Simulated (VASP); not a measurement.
# Ta8AlN8 (a cell with a defect) in VASP: single point with PBEsol

Aim: the single point of Ta8AlN8 (a cell with a defect) with PBEsol.

Everything below comes from runs of VASP 6.6.1. Logs are shortened: lines on timing, memory, paths and dates and some standing lists are left out, and cuts for length are marked.

## 1. The cell of the first run

The cell holds a defect, 17 atoms: a = 6.245 Å, b = 6.245 Å, c = 6.245 Å, α = 60.00°, β = 60.00°, γ = 60.00°.

## 2. Single point, PBEsol

INCAR reads:

```
SYSTEM = Ta8AlN8
ALGO = Normal ; EDIFF = 1E-6
ENCUT = 520 ; GGA = PS
GGA_COMPAT = .FALSE. ; ISIF = 2
ISMEAR = 1 ; LASPH = .TRUE.
LCHARG = .FALSE. ; LREAL = .FALSE.
LWAVE = .FALSE. ; NBANDS = 80
NELM = 120 ; PREC = Accurate
SIGMA = 0.1
```

KPOINTS reads:

```
k-points
0
G
  4 4 4
  0 0 0
```

POSCAR reads:

```
Ta8AlN8
1.0
    0.0000000000      4.4157308800      4.4157308800
    4.4157308800      0.0000000000      4.4157308800
    4.4157308800      4.4157308800      0.0000000000
Ta N Al
8 8 1
Direct
    0.2846168000      0.2814456700      0.1732859400
    0.2846556100      0.2814854600      0.7617007700
    0.2347296500      0.7686649900      0.2489047500
    0.2846881600      0.6931007300      0.7617056600
    0.7717970400      0.2315935800      0.2489022800
    0.6962554200      0.2815386200      0.7617389700
    0.7718828000      0.7687103700      0.2487963300
    0.7717779800      0.7686522200      0.7117681800
    0.0208939900      0.0177634400     -0.0352957100
    0.0208428600      0.0176969500      0.4978661300
   -0.0244692300      0.5217618600      0.0019054400
    0.0208438800      0.4845041700      0.4979028600
    0.5249146800     -0.0276314900      0.0019218500
    0.4876533400      0.0176729600      0.4978861100
    0.5248704500      0.5217452500      0.0019827300
    0.5249215900      0.5217592600      0.4525808100
    0.1375447400      0.1343992600      0.6145944600
```

Potentials or basis: VASP PAW PBE potentials, release 64 (Ta_pv, N, Al).

Started as:

```bash
$ cat potpaw_PBE.64/Ta_pv/POTCAR potpaw_PBE.64/N/POTCAR potpaw_PBE.64/Al/POTCAR > POTCAR
$ mpirun -np 1 vasp_std > vasp.out
```

OUTCAR:

```text
SYSTEM = Ta8AlN8
   EDIFF = 1E-6
   ENCUT = 520
   GGA = PS
   ISIF = 2
   ISMEAR = 1
   LASPH = .TRUE.
   LREAL = .FALSE.
   NELM = 120
   PREC = Accurate

 ion  position               nearest neighbor table
   1  0.285  0.281  0.173-  13 2.16  11 2.16  15 2.17  17 2.25  10 2.36  14 2.36  12 2.36   2 2.57
                             6 2.57   4 2.57   3 3.15   5 3.15   7 3.15   7 3.15   5 3.15   3 3.15
   2  0.285  0.281  0.762-  13 2.16  11 2.16  16 2.17  17 2.25   9 2.36  12 2.36  14 2.36   1 2.57
                             4 2.57   6 2.57   5 3.15   8 3.15   3 3.15   3 3.15   5 3.15   8 3.15
   3  0.235  0.769  0.249-  15 2.20  16 2.20  13 2.20  10 2.21   9 2.21  12 2.21   7 2.89   8 2.89
                             5 2.89   1 3.15   2 3.15   4 3.15   4 3.15   2 3.15   1 3.15   5 3.35
   4  0.285  0.693  0.762-  15 2.16  16 2.16  11 2.16  17 2.25  14 2.36   9 2.36  10 2.36   6 2.57
                             1 2.57   2 2.57   8 3.15   7 3.15   3 3.15   3 3.15   7 3.15   8 3.15
   5  0.772  0.232  0.249-  15 2.20  16 2.20  11 2.20  10 2.21   9 2.21  14 2.21   7 2.89   8 2.89
                             3 2.89   1 3.15   6 3.15   2 3.15   2 3.15   6 3.15   1 3.15   3 3.35
   6  0.696  0.282  0.762-  15 2.16  16 2.16  13 2.17  17 2.25  12 2.36   9 2.36  10 2.36   4 2.57
                             1 2.57   2 2.57   8 3.15   7 3.15   5 3.15   5 3.15   7 3.15   8 3.15
   7  0.772  0.769  0.249-  11 2.20  13 2.20  16 2.20   9 2.21  14 2.21  12 2.21   3 2.89   8 2.89
                             5 2.89   6 3.15   4 3.15   1 3.15   1 3.15   4 3.15   6 3.15   5 3.35
   8  0.772  0.769  0.712-  15 2.20  13 2.20  11 2.20  14 2.21  12 2.21  10 2.21   7 2.89   5 2.89
                             3 2.89   6 3.15   4 3.15   2 3.15   2 3.15   4 3.15   6 3.15   3 3.35
   9  0.021  0.018  0.965-  17 1.79   5 2.21   3 2.21   7 2.21   2 2.36   6 2.36   4 2.36
  10  0.021  0.018  0.498-  17 1.79   3 2.21   5 2.21   8 2.21   1 2.36   4 2.36   6 2.36
  11  0.976  0.522  0.002-   1 2.16   2 2.16   4 2.16   7 2.20   8 2.20   5 2.20
  12  0.021  0.485  0.498-  17 1.79   8 2.21   3 2.21   7 2.21   6 2.36   2 2.36   1 2.36
  13  0.525  0.972  0.002-   1 2.16   2 2.16   6 2.17   7 2.20   8 2.20   3 2.20
  14  0.488  0.018  0.498-  17 1.79   8 2.21   5 2.21   7 2.21   4 2.36   2 2.36   1 2.36
  15  0.525  0.522  0.002-   6 2.16   4 2.16   1 2.17   8 2.20   3 2.20   5 2.20
  16  0.525  0.522  0.453-   4 2.16   6 2.16   2 2.17   5 2.20   3 2.20   7 2.20
  17  0.138  0.134  0.615-  12 1.79  14 1.79   9 1.79  10 1.79   6 2.25   4 2.25   2 2.25   1 2.25

  LATTYP: Found a face centered cubic cell.
 ALAT       =     8.8314617600

  Lattice vectors:

 A1 = (   0.0000000000,   4.4157308800,   4.4157308800)
 A2 = (   4.4157308800,   0.0000000000,   4.4157308800)
 A3 = (   4.4157308800,   4.4157308800,   0.0000000000)

Analysis of symmetry for initial positions (statically):
=====================================================================
 Subroutine PRICEL returns:
 Original cell was already a primitive cell.

 Routine SETGRP: Setting up the symmetry group for a
 face centered cubic supercell.

 Subroutine GETGRP returns: Found  1 space group operations
 (whereof  1 operations were pure point group operations)
 out of a pool of 48 trial point group operations.

The static configuration has the point symmetry C_1 .

Analysis of symmetry for dynamics (positions and initial velocities):
=====================================================================
 Subroutine PRICEL returns:
 Original cell was already a primitive cell.

 Routine SETGRP: Setting up the symmetry group for a
 face centered cubic supercell.

 Subroutine GETGRP returns: Found  1 space group operations
 (whereof  1 operations were pure point group operations)
 out of a pool of 48 trial point group operations.

The dynamic configuration has the point symmetry C_1 .

 Subroutine INISYM returns: Found  1 space group operations
 (whereof  1 operations are pure point group operations),
 and found     1 'primitive' translations

----------------------------------------------------------------------------------------

                                     Primitive cell

  volume of cell :     172.2018

  direct lattice vectors                    reciprocal lattice vectors
     0.000000000  4.415730880  4.415730880    -0.113231538  0.113231538  0.113231538
     4.415730880  0.000000000  4.415730880     0.113231538 -0.113231538  0.113231538
     4.415730880  4.415730880  0.000000000     0.113231538  0.113231538 -0.113231538

  length of vectors
     6.244786498  6.244786498  6.244786498     0.196122777  0.196122777  0.196122777

  position of ions in fractional coordinates (direct lattice)
     0.284616800  0.281445670  0.173285940
     0.284655610  0.281485460  0.761700770
[... 49 lines left out ...]
     0.028307885  0.028307885 -0.028307885     0.000000000  0.000000000  0.250000000

  Length of vectors
     0.049030694  0.049030694  0.049030694

  Shift w.r.t. Gamma in fractional coordinates (k-lattice)
     0.000000000  0.000000000  0.000000000

 Subroutine IBZKPT returns following result:
 ===========================================

 Found     36 irreducible k-points:

 Following reciprocal coordinates:
            Coordinates               Weight
  0.000000  0.000000  0.000000      1.000000
  0.250000  0.000000  0.000000      2.000000
  0.000000  0.250000  0.000000      2.000000
  0.000000  0.000000  0.250000      2.000000
  0.250000  0.250000  0.250000      2.000000
  0.500000  0.000000  0.000000      1.000000
[... 16 lines left out ...]
  0.250000  0.500000  0.500000      2.000000
  0.500000  0.000000  0.250000      2.000000
 [... further k-points ...]
   k-points           NKPTS =     36   k-points in BZ     NKDIM =     36   number of bands    NBANDS=     80
   number of dos      NEDOS =    301   number of ions     NIONS =     17
   total plane-waves  NPLWV = 110592
   dimension x,y,z NGX =    48 NGY =   48 NGZ =   48
   dimension x,y,z NGXF=    96 NGYF=   96 NGZF=   96
   ions per type =               8   8   1
   NGX,Y,Z   is equivalent  to a cutoff of  12.78, 12.78, 12.78 a.u.
   NGXF,Y,Z  is equivalent  to a cutoff of  25.56, 25.56, 25.56 a.u.
 SYSTEM =  Ta8AlN8
   PREC   = accura    normal or accurate (medium, high low for compatibility)
   ISTART =      0    job   : 0-new  1-cont  2-samecut
   ICHARG =      2    charge: 1-file 2-atom 10-const
   ISPIN  =      1    spin polarized calculation?
   LNONCOLLINEAR =      F non collinear calculations
   LSORBIT =      F    spin-orbit coupling
   LASPH  =      T    aspherical Exc in radial PAW
   ENCUT  =  520.0 eV  38.22 Ry    6.18 a.u.  11.61 11.61 11.61*2*pi/ulx,y,z
   NELM   =    120;   NELMIN=  2; NELMDL= -5     # of ELM steps
   EDIFF  = 0.1E-05   stopping-criterion for ELM
   LREAL  =      F    real-space projection
   EDIFFG = 0.1E-04   stopping-criterion for IOM
   NSW    =      0    number of steps for IOM
   IBRION =     -1    ionic relax: 0-MD 1-quasi-New 2-CG
   NFREE  =      0    steps in history (QN), initial steepest desc. (CG)
   ISIF   =      2    stress and relaxation
   ISYM   =      2    0-nonsym 1-usesym 2-fastsym
   POTIM  = 0.5000    time-step for ionic-motion
   TEBEG  =    0.0;   TEEND  =   0.0 temperature during run
   PSTRESS=    0.0 pullay stress
   NELECT =     131.0000    total number of electrons
   NUPDOWN=      -1.0000    fix difference up-down
   EMIN   =  10.00;   EMAX   =-10.00  energy-range for DOS
   EFERMI =   0.00;   METHOD = LEGACY
   ISMEAR =     1;   SIGMA  =   0.10  broadening in eV -4-tet -1-fermi 0-gaus
   EFERMI_NEDOS =   21; number of points for ismear=-14 and -15
   IALGO  =     38    algorithm
   IMIX   =      4    mixing-type and parameters
     AMIX     =   0.40;   BMIX     =  1.00
     AMIX_MAG =   1.60;   BMIX_MAG =  1.00
  volume/ion in A,a.u.               =      10.13        68.36
  Fermi-wavevector in a.u.,A,eV,Ry     =   1.494466  2.824131 30.387636  2.233428
  Thomas-Fermi vector in A             =   2.606735
   LORBIT       =      0    0 simple, 1 ext, 2 COOP (PROOUT), +10 PAW based schemes
   GGA     = PS    functional components
   LHFCALC =     F    Hartree Fock is set to
   AEXX    =    0.0000 exact exchange contribution
   IVDW    =     0    specifies the selected vdW correction
   LEPSILON=     F    determine dielectric tensor
   LRPA    =     F    only Hartree local field effects (RPA)
 non-spin polarized calculation
 Methfessel and Paxton  Order N= 1 SIGMA  =   0.10
  energy-cutoff  :      520.00
  volume of cell :      172.20
 maximum number of plane-waves:      4656
 NGX is ok and might be reduce to    48

 number of electron     131.0000005 magnetization

 Free energy of the ion-electron system (eV)
  ---------------------------------------------------
  ext. energy  EPLUGINS =         0.00000000
  ---------------------------------------------------
  free energy    TOTEN  =      -180.53546023 eV

  energy without entropy =     -180.54155971  energy(sigma->0) =     -180.53749339

 E-fermi :   9.7229     XC(G=0): -13.7097

 val. band max:        9.6319562975   @ k =   0.5000   0.5000   0.2500
 cond. band min:       9.7953807585   @ k =   0.2500   0.5000   0.5000
 fundamental gap:      0.1634244610
 Fermi energy:         9.7229304660

 k-point     1 :       0.0000    0.0000    0.0000
  band No.  band energies     occupation
      1     -26.8533      2.00000
      2     -26.4404      2.00000
      3     -26.3559      2.00000
      4     -26.3557      2.00000
      5     -26.3556      2.00000
      6     -26.1612      2.00000
[... 1909 lines left out ...]
     76      12.2692      0.00000
     77      12.4075      0.00000

 [... further k-points ...]

 [bands above 77 left out]

------------------------ aborting loop because EDIFF is reached ----------------------------------------

  FORCE on cell =-STRESS in cart. coord.  units (eV):
  Direction    XX          YY          ZZ          XY          YZ          ZX
  --------------------------------------------------------------------------------------
  -------------------------------------------------------------------------------------
  Total       28.9048886     28.8938294     28.8542695     -0.0033900     -0.0020908     -0.0041531
  in kB      268.9329995    268.8301032    268.4620361     -0.0315407     -0.0194534     -0.0386403
  external PRESSURE =     268.7417130 kB  Pullay stress =       0.0000000 kB

 VOLUME and BASIS-vectors are now :
 -----------------------------------------------------------------------------
  energy-cutoff  :      520.00
  volume of cell :      172.20
      direct lattice vectors                 reciprocal lattice vectors
     0.000000000  4.415730880  4.415730880    -0.113231538  0.113231538  0.113231538
     4.415730880  0.000000000  4.415730880     0.113231538 -0.113231538  0.113231538
     4.415730880  4.415730880  0.000000000     0.113231538  0.113231538 -0.113231538

 POSITION                                       TOTAL-FORCE (eV/Angst)
 -----------------------------------------------------------------------------------
      2.00797      2.02198      2.49958        -0.057424     -0.060078      0.069421
      4.60643      4.62043      2.49993         0.061797      0.062267      0.069906
      4.49331      2.13560      4.43072         0.019608     -0.022215     -0.021978
      6.42403      4.62059      4.31765        -0.063318      0.061766     -0.068366
      2.12174      4.50713      4.43070        -0.022255      0.020504     -0.021579
      4.60683      6.43811      4.31768         0.059673     -0.065870     -0.068455
[... 9 lines left out ...]
      4.30242      4.31639      4.62186         0.051970      0.052162     -0.052296
      3.30735      3.32124      1.20083        -0.002577     -0.001953     -0.000091
 -----------------------------------------------------------------------------------
    total drift:                               -0.000126      0.000144      0.000157

  FREE ENERGIE OF THE ION-ELECTRON SYSTEM (eV)
  ---------------------------------------------------
  free  energy   TOTEN  =      -180.5354602325 eV

  energy  without entropy=     -180.5415597097  energy(sigma->0) =     -180.53749339
```

It took 21 min on 1 thread of Intel Xeon 8259CL, shared host; peak memory 0.55 GiB.

What came out:

```
Free energy            : -180.5355 eV
Pressure               : 26.9 GPa
Largest force          : 0.112 eV/Å
Band gap on the k mesh : zero (an odd number of electrons rules out a gap without spin polarisation)
```

Forces in eV/Å, atoms in the order of the input:
```
Ta  -0.057 -0.060  0.069
Ta   0.062  0.062  0.070
Ta   0.020 -0.022 -0.022
Ta  -0.063  0.062 -0.068
Ta  -0.022  0.021 -0.022
Ta   0.060 -0.066 -0.068
Ta   0.023  0.023  0.018
Ta  -0.020 -0.019  0.026
N    0.062  0.062 -0.064
N   -0.060 -0.060 -0.063
N   -0.052  0.051  0.051
N    0.063 -0.063  0.063
N    0.050 -0.052  0.052
N   -0.062  0.062  0.064
N   -0.051 -0.051 -0.055
N    0.052  0.052 -0.052
Al  -0.003 -0.002  0.000
```

Caveat: the PAW data sets were made with another functional, which shifts forces and pressure a little; spin-orbit coupling is left out, which moves the levels of the heavy elements; an odd number of electrons without spin polarisation forces a metal; a magnetic or distorted state may lie lower.

The gap in the log of VASP goes by the Fermi energy; the results here count the filled bands.